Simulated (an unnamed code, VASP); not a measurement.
## HfH4 in VASP and in the unnamed code

The input INCAR:

```
ALGO = Normal
DIPOL = 0.5 0.5 0.500
EDIFF = 1E-7
ENCUT = 520
GGA = PE
IDIPOL = 3
ISIF = 2
ISMEAR = 0
LASPH = T
LCHARG = F
LDIPOL = T
LREAL = F
LWAVE = F
NBANDS = 15
NELM = 60
PREC = Accurate
SIGMA = 0.1
```

KPOINTS

```
k-points
0
Gamma
  4 4 1
```

File POSCAR:

```
HfH4
1.0
    4.1373880000      0.0000000000      0.0000000000
    0.0000000000      4.1373880000      0.0000000000
    0.0000000000      0.0000000000     16.0000000000
Hf H
1 4
Direct
    0.5000000000      0.5000000000      0.5000000000
    0.1352827500      0.5000000000      0.5376433300
    0.8647172500      0.5000000000      0.5376433300
    0.5000000000      0.8647172500      0.4623566700
    0.5000000000      0.1352827500      0.4623566700
```

Input for the unnamed code:

```yaml
crystal:
  lattice:
    - [4.137388, 0.0, 0.0]
    - [0.0, 4.137388, 0.0]
    - [0.0, 0.0, 16.0]
  atoms:
    - { symbol: Hf, position: [0.5, 0.5, 0.5] }
    - { symbol: H, position: [0.13528275, 0.5, 0.53764333] }
    - { symbol: H, position: [0.86471725, 0.5, 0.53764333] }
    - { symbol: H, position: [0.5, 0.86471725, 0.46235667] }
    - { symbol: H, position: [0.5, 0.13528275, 0.46235667] }
  periodic: [true, true, false]
basis:
  ecutwfc: 420
kpoints:
  mp_grid: { grid: [4, 4, 1] }
hamiltonian:
  xc: pbe
scf:
  occupations: { method: gaussian, width: 0.1 }
  lower_state_search: "off"
output:
  forces: true
  stress: true
  eigenvalues: true
```

Alike in both runs: task single point; functional PBE; k mesh 4 × 4 × 1; occupations gaussian, width 0.1 eV; no spin polarisation.

|  | VASP | unnamed code |
| --- | --- | --- |
| version | VASP 6.6.1 | unnamed code |
| potentials or method | VASP PAW PBE potentials, release 64 (Hf_pv, H) | scalar-relativistic, plane waves, PAW |
| plane-wave cutoff (eV) | 520 | 420 |
| valence electrons in the cell | 14 | 30 |

```csv
,VASP,unnamed code,unnamed code less VASP
gap on the k mesh at the Fermi level (eV),none,none,-
rms of the force components (eV/Å),1.455,1.430,-0.0249
```

Atom by atom the forces differ by 0.031 eV/Å (rms over components). A gap of «none» marks a metal or a gap that the smearing closes. VASP's potentials hold 14 valence electrons a cell and the unnamed code's 30, so a difference there can come from the potentials and not from the codes. The unnamed code's warnings: slab cell height set.

The k mesh is coarse, so the values compare programs but aren't converged. Spin-orbit coupling is off throughout.

Run times:

- unnamed code: 2.3 s of wall time on 1 thread of an AMD EPYC 9R45 (Zen 5), started by `dft run input.yaml --threads 1 --pin off --max-ram 2048MiB --backend cpu --events-out ev --progress --plain --runs-dir out`.

Each time is that of a single run on a host shared with other jobs, which can slow it. A run may also have computed things that aren't shown. The unnamed code was a development build.
